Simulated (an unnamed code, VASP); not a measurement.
## One calculation of BiC2, two programs

File INCAR:

```
SYSTEM = BiC2
PREC = Accurate
ENCUT = 600
EDIFF = 1E-6
ISMEAR = 0
SIGMA = 0.1
LREAL = .False.
LASPH = .True.
NELM = 100
ALGO = Normal
ISIF = 3
LWAVE = .False.
LCHARG = .False.
GGA = PE
IBRION = 2
NSW = 100
EDIFFG = -0.01
```

File KPOINTS:

```
regular mesh
0
Gamma
  18 18 6
  0 0 0
```

The input POSCAR:

```
BiC2
1.0
    2.7785168967      0.0000000000      0.0000000000
   -1.3892584483      2.4062662174      0.0000000000
    0.0000000000      0.0000000000      7.3872593000
Bi C
1 2
Direct
    0.0000000000      0.0000000000      0.0000000000
    0.3333333333      0.6666666667      0.5000000000
    0.6666666667      0.3333333333      0.5000000000
```

Input for the unnamed code:

```yaml
crystal:
  lattice:
    - [2.7785168967, 0.0, 0.0]
    - [-1.3892584483, 2.4062662174, 0.0]
    - [0.0, 0.0, 7.3872593]
  atoms:
    - { symbol: Bi, position: [0.0, 0.0, 0.0] }
    - { symbol: C, position: [0.3333333333, 0.6666666667, 0.5] }
    - { symbol: C, position: [0.6666666667, 0.3333333333, 0.5] }
basis:
  ecutwfc: 420
kpoints:
  mp_grid: { grid: [18, 18, 6] }
hamiltonian:
  xc: pbe
scf:
  occupations: { method: gaussian, width: 0.1 }
output:
  forces: true
  stress: true
  eigenvalues: true
relax:
  adjacent_minimum: "off"
  f_tol: 0.01
  max_steps: 80
  cell: { stress_tol: 0.05 }
```

Alike in both runs: task relaxation of cell and atoms; functional PBE; k mesh 18 × 18 × 6; occupations gaussian, width 0.1 eV; no spin polarisation.

|  | VASP | unnamed code |
| --- | --- | --- |
| version | VASP 6.6.1 | unnamed code |
| potentials or method | VASP PAW PBE potentials, release 64 (Bi_d, C), cutoff 600 eV | scalar-relativistic, plane waves, PAW |
| valence electrons in the cell | 23 | 23 |

VASP gave:

* gap on the k mesh at the Fermi level, each at its own relaxed structure (eV): none
* relaxed volume (Å³/atom): 19.37
* relaxed length of the cell vector where the two differ most in proportion (Å): 8.616

**Question.** Which values does the unnamed code return?

**Answer.** gap on the k mesh at the Fermi level, each at its own relaxed structure (eV): none; relaxed volume (Å³/atom): 19.90; relaxed length of the cell vector where the two differ most in proportion (Å): 8.849.

A gap of «none» marks a metal or a gap that the smearing closes.

Spin-orbit coupling is off throughout. Noted on VASP's run: the volume moved by over 15 %.

Run times:

|  | unnamed code | VASP |
| --- | --- | --- |
| wall time | 103 s | not given |
| run on | 1 thread | 1 core |
| processor | Intel Xeon 6975P-C (Granite Rapids) | Intel Xeon 8259CL |
| launch command | `dft run input.yaml --threads 1 --pin off --max-ram 2560MiB --backend cpu --events-out ev --progress --plain --runs-dir out` | `mpirun -np 1 vasp_std > vasp.out` |

Each run was timed once on a host shared with other jobs, which can slow it. The unnamed code's time covers its whole relaxation, of 15 steps. The unnamed code was a development build. These times show the scale of the cost.
